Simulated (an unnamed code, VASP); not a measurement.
**One calculation of N, two programs**

The input INCAR:

```
SYSTEM = N
ALGO = Normal ; EDIFF = 1E-7
ENCUT = 520 ; GGA = PE
ISIF = 2 ; ISMEAR = 0
LASPH = .TRUE. ; LCHARG = .FALSE.
LREAL = .FALSE. ; LWAVE = .FALSE.
NBANDS = 8 ; NELM = 60
PREC = Accurate ; SIGMA = 0.1
```

The input KPOINTS:

```
k-points
0
G
  22 22 22
  0 0 0
```

The input POSCAR:

```
N
1.0
    0.0000000000      1.5701702147      1.5701702147
    1.5701702147      0.0000000000      1.5701702147
    1.5701702147      1.5701702147      0.0000000000
N
1
Direct
    0.0000000000      0.0000000000      0.0000000000
```

Input for the unnamed code:

```yaml
crystal:
  lattice:
    - [0.0, 1.5701702147, 1.5701702147]
    - [1.5701702147, 0.0, 1.5701702147]
    - [1.5701702147, 1.5701702147, 0.0]
  atoms:
    - { symbol: "N", position: [0.0, 0.0, 0.0] }
basis:
  ecutwfc: 420
kpoints:
  mp_grid: { grid: [22, 22, 22] }
hamiltonian:
  xc: pbe
scf:
  occupations: { method: gaussian, width: 0.1 }
output:
  forces: true
  stress: true
  eigenvalues: true
  populations: true
  write_density: true
  write_potential: true
  elf: true
  volumetric_format: npy
```

Alike in both runs: task single point; functional PBE; k mesh 22 × 22 × 22; occupations gaussian, width 0.1 eV; no spin polarisation.

```csv
,VASP,unnamed code
version,VASP 6.6.1,unnamed code
potentials or method,"VASP PAW PBE potentials, release 64 (N)","scalar-relativistic, plane waves, PAW"
plane-wave cutoff (eV),520,420
valence electrons in the cell,5,5
```

|  | VASP | unnamed code | unnamed code less VASP |
| --- | --- | --- | --- |
| gap on the k mesh at the Fermi level (eV) | none | none | - |
| pressure (GPa) | -3.5 | -3.3 | +0.20 |

A gap of «none» marks a metal or a gap that the smearing closes.

Cost of the runs:

- unnamed code: 9.9 s of wall time on 1 thread (processor not recorded), started by `dft run input.yaml --threads 1 --pin off --max-ram 1331MiB --backend cpu --events-out ev --progress --plain --runs-dir out`.

Each run was timed once on a host shared with other jobs, which can slow it. A time includes anything else that the run computed. The unnamed code was a development build. These times show the scale of the cost.
